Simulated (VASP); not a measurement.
# Si4Ge3 (Pm-3m) in VASP: notebook

Runs on Si4Ge3. Level: PBE. Tasks: relaxation of cell and atoms, single point.

All numbers are computed with VASP 6.6.1; they aren't measurements. Logs are shortened: lines on timing, memory, paths and dates and some standing lists are left out, and cuts for length are marked.

### Step 1. The cell of the first run

Symmetry: Pm-3m, No. 221, cubic system. The conventional cell has a = 5.102 Å, b = 5.102 Å, c = 5.102 Å, α = 90.00°, β = 90.00°, γ = 90.00°. Si (site symmetry 4/mmm) has 4 Ge at 2.55 Å within 3.4 Å. Within 3.4 Å of Si (site symmetry m-3m) lie 6 Ge at 2.55 Å. Within 3.4 Å of Ge (site symmetry 4/mmm) lie 6 Si at 2.55 Å.

The cell was generated, and may not be a known phase.

### Step 2. Relaxation of cell and atoms, PBE

Contents of INCAR:

```
PREC = Accurate
ENCUT = 500
EDIFF = 1E-7
ISMEAR = 0
SIGMA = 0.2
LREAL = False
LASPH = True
NELM = 120
ALGO = Normal
ISIF = 3
LWAVE = False
LCHARG = False
GGA = PE
IBRION = 2
NSW = 36
EDIFFG = -0.08
GGA_COMPAT = False
NELMIN = 4
```

Contents of KPOINTS:

```
Automatic mesh
0
Gamma
  3 3 3
```

Contents of POSCAR:

```
Si4Ge3
1.0
    5.1022402300      0.0000000000      0.0000000000
    0.0000000000      5.1022402300      0.0000000000
    0.0000000000      0.0000000000      5.1022402300
Si Ge
4 3
Direct
    0.0000000000      0.5000000000      0.5000000000
    0.5000000000      0.0000000000      0.5000000000
    0.5000000000      0.5000000000      0.0000000000
    0.0000000000      0.0000000000      0.0000000000
    0.5000000000      0.0000000000      0.0000000000
    0.0000000000      0.5000000000      0.0000000000
    0.0000000000      0.0000000000      0.5000000000
```

Potentials or basis: VASP PAW PBE potentials, release 64 (Si, Ge_d).

The run is started by

```bash
$ cat potpaw_PBE.64/Si/POTCAR potpaw_PBE.64/Ge_d/POTCAR > POTCAR
$ mpirun -np 1 vasp_std > vasp.out
```

OUTCAR:

```text
PREC = Accurate
   ENCUT = 500
   EDIFF = 1E-7
   ISMEAR = 0
   LREAL = False
   LASPH = True
   NELM = 120
   ISIF = 3
   GGA = PE
   IBRION = 2
   NSW = 36
   EDIFFG = -0.08
   NELMIN = 4

 ion  position               nearest neighbor table
   1  0.000  0.500  0.500-   6 2.55   7 2.55   6 2.55   7 2.55
   2  0.500  0.000  0.500-   5 2.55   7 2.55   5 2.55   7 2.55
   3  0.500  0.500  0.000-   5 2.55   6 2.55   5 2.55   6 2.55
   4  0.000  0.000  0.000-   5 2.55   6 2.55   7 2.55   7 2.55   6 2.55   5 2.55
   5  0.500  0.000  0.000-   2 2.55   3 2.55   4 2.55   2 2.55   3 2.55   4 2.55
   6  0.000  0.500  0.000-   1 2.55   3 2.55   4 2.55   1 2.55   4 2.55   3 2.55
   7  0.000  0.000  0.500-   1 2.55   2 2.55   4 2.55   4 2.55   1 2.55   2 2.55

  LATTYP: Found a simple cubic cell.
 ALAT       =     5.1022402300

  Lattice vectors:

 A1 = (   5.1022402300,   0.0000000000,   0.0000000000)
 A2 = (   0.0000000000,   5.1022402300,   0.0000000000)
 A3 = (   0.0000000000,   0.0000000000,   5.1022402300)

Analysis of symmetry for initial positions (statically):
=====================================================================
 Subroutine PRICEL returns:
 Original cell was already a primitive cell.

 Routine SETGRP: Setting up the symmetry group for a
 simple cubic supercell.

 Subroutine GETGRP returns: Found 48 space group operations
 (whereof 48 operations were pure point group operations)
 out of a pool of 48 trial point group operations.

The static configuration has the point symmetry O_h .

Analysis of symmetry for dynamics (positions and initial velocities):
=====================================================================
 Subroutine PRICEL returns:
 Original cell was already a primitive cell.

 Routine SETGRP: Setting up the symmetry group for a
 simple cubic supercell.

 Subroutine GETGRP returns: Found 48 space group operations
 (whereof 48 operations were pure point group operations)
 out of a pool of 48 trial point group operations.

The dynamic configuration has the point symmetry O_h .

 Subroutine INISYM returns: Found 48 space group operations
 (whereof 48 operations are pure point group operations),
 and found     1 'primitive' translations

----------------------------------------------------------------------------------------

                                     Primitive cell

  volume of cell :     132.8259

  direct lattice vectors                    reciprocal lattice vectors
     5.102240230  0.000000000  0.000000000     0.195992340  0.000000000  0.000000000
     0.000000000  5.102240230  0.000000000     0.000000000  0.195992340  0.000000000
     0.000000000  0.000000000  5.102240230     0.000000000  0.000000000  0.195992340

  length of vectors
     5.102240230  5.102240230  5.102240230     0.195992340  0.195992340  0.195992340

  position of ions in fractional coordinates (direct lattice)
     0.000000000  0.500000000  0.500000000
     0.500000000  0.000000000  0.500000000
     0.500000000  0.500000000  0.000000000
     0.000000000  0.000000000  0.000000000
     0.500000000  0.000000000  0.000000000
     0.000000000  0.500000000  0.000000000
     0.000000000  0.000000000  0.500000000

  ion indices of the primitive-cell ions
   primitive index   ion index
                 1           1
                 2           2
                 3           3
                 4           4
                 5           5
                 6           6
                 7           7

----------------------------------------------------------------------------------------

 KPOINTS: Automatic mesh

Automatic generation of k-mesh.
 Grid dimensions read from file:
 generate k-points for:    3    3    3

 Generating k-lattice:

  Cartesian coordinates                     Fractional coordinates (reciprocal lattice)
     0.065330780  0.000000000  0.000000000     0.333333333  0.000000000  0.000000000
     0.000000000  0.065330780  0.000000000     0.000000000  0.333333333  0.000000000
     0.000000000  0.000000000  0.065330780     0.000000000  0.000000000  0.333333333

  Length of vectors
     0.065330780  0.065330780  0.065330780

  Shift w.r.t. Gamma in fractional coordinates (k-lattice)
     0.000000000  0.000000000  0.000000000

 Subroutine IBZKPT returns following result:
 ===========================================

 Found      4 irreducible k-points:

 Following reciprocal coordinates:
            Coordinates               Weight
  0.000000  0.000000  0.000000      1.000000
  0.333333  0.000000  0.000000      6.000000
  0.333333  0.333333  0.000000     12.000000
  0.333333  0.333333  0.333333      8.000000
   k-points           NKPTS =      4   k-points in BZ     NKDIM =      4   number of bands    NBANDS=     34
   number of dos      NEDOS =    301   number of ions     NIONS =      7
   total plane-waves  NPLWV =  64000
   dimension x,y,z NGX =    40 NGY =   40 NGZ =   40
   dimension x,y,z NGXF=    80 NGYF=   80 NGZF=   80
   ions per type =               4   3
   NGX,Y,Z   is equivalent  to a cutoff of  13.03, 13.03, 13.03 a.u.
   NGXF,Y,Z  is equivalent  to a cutoff of  26.07, 26.07, 26.07 a.u.
 SYSTEM =  unknown system
   PREC   = accura    normal or accurate (medium, high low for compatibility)
   ISTART =      0    job   : 0-new  1-cont  2-samecut
   ICHARG =      2    charge: 1-file 2-atom 10-const
   ISPIN  =      1    spin polarized calculation?
   LNONCOLLINEAR =      F non collinear calculations
   LSORBIT =      F    spin-orbit coupling
   LASPH  =      T    aspherical Exc in radial PAW
   ENCUT  =  500.0 eV  36.75 Ry    6.06 a.u.   9.30  9.30  9.30*2*pi/ulx,y,z
   NELM   =    120;   NELMIN=  4; NELMDL= -5     # of ELM steps
   EDIFF  = 0.1E-06   stopping-criterion for ELM
   LREAL  =      F    real-space projection
   EDIFFG = -.8E-01   stopping-criterion for IOM
   NSW    =     36    number of steps for IOM
   IBRION =      2    ionic relax: 0-MD 1-quasi-New 2-CG
   NFREE  =      1    steps in history (QN), initial steepest desc. (CG)
   ISIF   =      3    stress and relaxation
   ISYM   =      2    0-nonsym 1-usesym 2-fastsym
   POTIM  = 0.5000    time-step for ionic-motion
   TEBEG  =    0.0;   TEEND  =   0.0 temperature during run
   PSTRESS=    0.0 pullay stress
   NELECT =      58.0000    total number of electrons
   NUPDOWN=      -1.0000    fix difference up-down
   EMIN   =  10.00;   EMAX   =-10.00  energy-range for DOS
   EFERMI =   0.00;   METHOD = LEGACY
   ISMEAR =     0;   SIGMA  =   0.20  broadening in eV -4-tet -1-fermi 0-gaus
   EFERMI_NEDOS =   21; number of points for ismear=-14 and -15
   IALGO  =     38    algorithm
   IMIX   =      4    mixing-type and parameters
     AMIX     =   0.40;   BMIX     =  1.00
     AMIX_MAG =   1.60;   BMIX_MAG =  1.00
  volume/ion in A,a.u.               =      18.98       128.05
  Fermi-wavevector in a.u.,A,eV,Ry     =   1.242005  2.347049 20.988018  1.542576
  Thomas-Fermi vector in A             =   2.376378
   LORBIT       =      0    0 simple, 1 ext, 2 COOP (PROOUT), +10 PAW based schemes
   GGA     = PE    functional components
   LHFCALC =     F    Hartree Fock is set to
   AEXX    =    0.0000 exact exchange contribution
   IVDW    =     0    specifies the selected vdW correction
   LEPSILON=     F    determine dielectric tensor
   LRPA    =     F    only Hartree local field effects (RPA)
 conjugate gradient relaxation of ions
 non-spin polarized calculation
 Gauss-broadening in eV      SIGMA  =   0.20
  energy-cutoff  :      500.00
  volume of cell :      132.83
 maximum number of plane-waves:      3407
 NGX is ok and might be reduce to    40

--------------------------------------- Ionic step        1  -------------------------------------------

 number of electron      57.9999977 magnetization

 Free energy of the ion-electron system (eV)
  ---------------------------------------------------
  ext. energy  EPLUGINS =         0.00000000
  ---------------------------------------------------
  free energy    TOTEN  =       -31.29328357 eV

  energy without entropy =      -31.19330331  energy(sigma->0) =      -31.24329344

------------------------ aborting loop because EDIFF is reached ----------------------------------------

  FORCE on cell =-STRESS in cart. coord.  units (eV):
  Direction    XX          YY          ZZ          XY          YZ          ZX
  --------------------------------------------------------------------------------------
  -------------------------------------------------------------------------------------
  Total        0.7667653      0.7667653      0.7667653      0.0000000     -0.0000000      0.0000000
  in kB        9.2489056      9.2489056      9.2489056      0.0000000     -0.0000000      0.0000000
  external PRESSURE =       9.2489056 kB  Pullay stress =       0.0000000 kB

 VOLUME and BASIS-vectors are now :
 -----------------------------------------------------------------------------
  energy-cutoff  :      500.00
  volume of cell :      132.83
      direct lattice vectors                 reciprocal lattice vectors
     5.102240230  0.000000000  0.000000000     0.195992340  0.000000000  0.000000000
     0.000000000  5.102240230  0.000000000     0.000000000  0.195992340  0.000000000
     0.000000000  0.000000000  5.102240230     0.000000000  0.000000000  0.195992340

 POSITION                                       TOTAL-FORCE (eV/Angst)
 -----------------------------------------------------------------------------------
      0.00000      2.55112      2.55112         0.000000      0.000000      0.000000
      2.55112      0.00000      2.55112         0.000000      0.000000      0.000000
      2.55112      2.55112      0.00000         0.000000      0.000000      0.000000
      0.00000      0.00000      0.00000         0.000000      0.000000      0.000000
      2.55112      0.00000      0.00000         0.000000      0.000000      0.000000
      0.00000      2.55112      0.00000         0.000000      0.000000      0.000000
      0.00000      0.00000      2.55112         0.000000      0.000000      0.000000
 -----------------------------------------------------------------------------------
    total drift:                               -0.000000      0.000000     -0.000000

  FREE ENERGIE OF THE ION-ELECTRON SYSTEM (eV)
  ---------------------------------------------------
  free  energy   TOTEN  =       -31.2932835704 eV

  energy  without entropy=      -31.1933033135  energy(sigma->0) =      -31.24329344

--------------------------------------- Ionic step        2  -------------------------------------------

 number of electron      57.9999988 magnetization

 Free energy of the ion-electron system (eV)
  ---------------------------------------------------
  ext. energy  EPLUGINS =         0.00000000
  ---------------------------------------------------
  free energy    TOTEN  =       -31.29846410 eV

  energy without entropy =      -31.20091987  energy(sigma->0) =      -31.24969198

 E-fermi :   6.2171     XC(G=0): -10.3416

 val. band max:        6.1505702576   @ k =   0.0000   0.0000   0.0000
 cond. band min:       6.3231690600   @ k =   0.3333   0.3333   0.0000
 fundamental gap:      0.1725988023
 Fermi energy:         6.2171466578

 k-point     1 :       0.0000    0.0000    0.0000
  band No.  band energies     occupation
      1     -18.1032      2.00000
      2     -18.1032      2.00000
      3     -18.0911      2.00000
      4     -18.0823      2.00000
      5     -18.0664      2.00000
      6     -18.0664      2.00000
[... 26 lines left out ...]
     33       8.5441      0.00000
     34       8.5441      0.00000

 k-point     2 :       0.3333    0.0000    0.0000
  band No.  band energies     occupation
      1     -18.1024      2.00000
      2     -18.0985      2.00000
      3     -18.0860      2.00000
      4     -18.0854      2.00000
      5     -18.0708      2.00000
      6     -18.0662      2.00000
[... 26 lines left out ...]
     33       7.4742      0.00000
     34       9.3579      0.00000

 k-point     3 :       0.3333    0.3333    0.0000
  band No.  band energies     occupation
      1     -18.0993      2.00000
      2     -18.0977      2.00000
      3     -18.0895      2.00000
      4     -18.0808      2.00000
      5     -18.0716      2.00000
      6     -18.0692      2.00000
[... 26 lines left out ...]
     33       8.8981      0.00000
     34       9.5945      0.00000

 k-point     4 :       0.3333    0.3333    0.3333
  band No.  band energies     occupation
      1     -18.0973      2.00000
      2     -18.0973      2.00000
      3     -18.0922      2.00000
      4     -18.0780      2.00000
      5     -18.0719      2.00000
      6     -18.0719      2.00000
[... 26 lines left out ...]
     33       8.5263      0.00000
     34       8.9127      0.00000

------------------------ aborting loop because EDIFF is reached ----------------------------------------

  FORCE on cell =-STRESS in cart. coord.  units (eV):
  Direction    XX          YY          ZZ          XY          YZ          ZX
  --------------------------------------------------------------------------------------
  -------------------------------------------------------------------------------------
  Total       -0.1076895     -0.1076895     -0.1076895      0.0000000      0.0000000     -0.0000000
  in kB       -1.2785989     -1.2785989     -1.2785989      0.0000000      0.0000000     -0.0000000
  external PRESSURE =      -1.2785989 kB  Pullay stress =       0.0000000 kB

 VOLUME and BASIS-vectors are now :
 -----------------------------------------------------------------------------
  energy-cutoff  :      500.00
  volume of cell :      134.94
      direct lattice vectors                 reciprocal lattice vectors
     5.129202505 -0.000000000  0.000000000     0.194962082 -0.000000000 -0.000000000
     0.000000000  5.129202505 -0.000000000     0.000000000  0.194962082  0.000000000
     0.000000000 -0.000000000  5.129202505     0.000000000  0.000000000  0.194962082

 POSITION                                       TOTAL-FORCE (eV/Angst)
 -----------------------------------------------------------------------------------
      0.00000      2.56460      2.56460         0.000000     -0.000000      0.000000
      2.56460     -0.00000      2.56460        -0.000000     -0.000000      0.000000
      2.56460      2.56460     -0.00000        -0.000000     -0.000000      0.000000
      0.00000      0.00000      0.00000        -0.000000     -0.000000      0.000000
      2.56460     -0.00000      0.00000        -0.000000     -0.000000      0.000000
      0.00000      2.56460     -0.00000        -0.000000      0.000000      0.000000
      0.00000     -0.00000      2.56460        -0.000000      0.000000      0.000000
 -----------------------------------------------------------------------------------
    total drift:                               -0.000000      0.000000     -0.000000

  FREE ENERGIE OF THE ION-ELECTRON SYSTEM (eV)
  ---------------------------------------------------
  free  energy   TOTEN  =       -31.2984640997 eV

  energy  without entropy=      -31.2009198679  energy(sigma->0) =      -31.24969198

 reached required accuracy - stopping structural energy minimisation
```

It took 47 s on 1 thread of Intel Xeon 8481C, shared host; peak memory 0.24 GiB.

What came out:

- Free energy: -31.2985 eV
- Relaxed volume: 19.28 Å³/atom
- Relaxed cell: a = 5.129 Å, b = 5.129 Å, c = 5.129 Å, α = 90.00°, β = 90.00°, γ = 90.00°
- Space group after relaxing (to 0.1 Å): Pm-3m (No. 221)
- Energy gained by relaxing: 0.7 meV/atom
- Ionic steps: 2
- Pressure after relaxing: -0.1 GPa
- Band gap on the k mesh: zero (bands 29 and 30 overlap by 1.12 eV)

The path:
| step | energy change (eV) | largest force (eV/Å) | pressure (GPa) | volume (Å³) |
| --- | --- | --- | --- | --- |
| 1 | 0.0000 | 0.0000 | 0.92 | 132.83 |
| 2 | -0.0052 | 0.0000 | -0.13 | 134.94 |

Final structure:
```xyz
7
Lattice="5.1292 0.0000 0.0000 0.0000 5.1292 0.0000 0.0000 0.0000 5.1292" Properties=species:S:1:pos:R:3 pbc="T T T"
Si    0.0000    2.5646    2.5646
Si    2.5646    0.0000    2.5646
Si    2.5646    2.5646    0.0000
Si    0.0000    0.0000    0.0000
Ge    2.5646    0.0000    0.0000
Ge    0.0000    2.5646    0.0000
Ge    0.0000    0.0000    2.5646
```

Levels at points of the mesh, in eV from the Fermi level:
| k point | band 25 | band 26 | band 27 | band 28 | band 29 | band 30 | band 31 | band 32 | band 33 | band 34 |
| --- | --- | --- | --- | --- | --- | --- | --- | --- | --- | --- |
| (0.00, 0.00, 0.00) | -2.69 | -2.69 | -2.69 | -1.20 | -1.20 | -1.20 | -0.07 | 2.33 | 2.33 | 2.33 |

Caveat: the k points lie up to 0.41 Å⁻¹ apart in the final cell, too coarse for converged energies and pressures of a metal.

### Step 3. Single point, PBE

This run uses another cell than the first one, of 19.20 Å³/atom.

Contents of INCAR:

```
SYSTEM = Si4Ge3
  ALGO = Normal
  EDIFF = 1E-6
  ENCUT = 500
  GGA = PE
  GGA_COMPAT = .False.
  ISIF = 2
  ISMEAR = 0
  LASPH = .True.
  LCHARG = .False.
  LREAL = .False.
  LWAVE = .False.
  NBANDS = 38
  NELM = 120
  PREC = Accurate
  SIGMA = 0.2
```

Contents of KPOINTS:

```
k-points
0
Gamma
  3 3 3
  0 0 0
```

POSCAR: that of step 2 with these lines changed.

```diff
@@ -2,5 +2,5 @@
 1.0
-    5.1022402300      0.0000000000      0.0000000000
-    0.0000000000      5.1022402300      0.0000000000
-    0.0000000000      0.0000000000      5.1022402300
+    5.1222035680      0.0000000000      0.0000000000
+    0.0000000000      5.1222035680      0.0000000000
+    0.0000000000      0.0000000000      5.1222035680
 Si Ge
```

Potentials or basis: VASP PAW PBE potentials, release 64 (Si, Ge_d).

The run is started by

```bash
$ cat potpaw_PBE.64/Si/POTCAR potpaw_PBE.64/Ge_d/POTCAR > POTCAR
$ mpirun -np 1 vasp_std > vasp.out
```

Wall time 26 s (1 thread of Intel Xeon 8481C, shared host); peak memory 0.24 GiB.

The run converged. Its results:

```
Free energy            : -31.2990 eV
Pressure               : 0.1 GPa
Band gap on the k mesh : zero (bands 29 and 30 overlap by 1.12 eV)
```

Levels at points of the mesh, in eV from the Fermi level:
```tsv
k point	band 25	band 26	band 27	band 28	band 29	band 30	band 31	band 32	band 33	band 34
(0.00, 0.00, 0.00)	-2.70	-2.70	-2.70	-1.21	-1.21	-1.21	-0.04	2.34	2.34	2.34
```

Caveat: the k points lie up to 0.41 Å⁻¹ apart, too coarse for converged energies and pressures of a metal.

The gap in the log of VASP goes by the Fermi energy; the results here count the filled bands.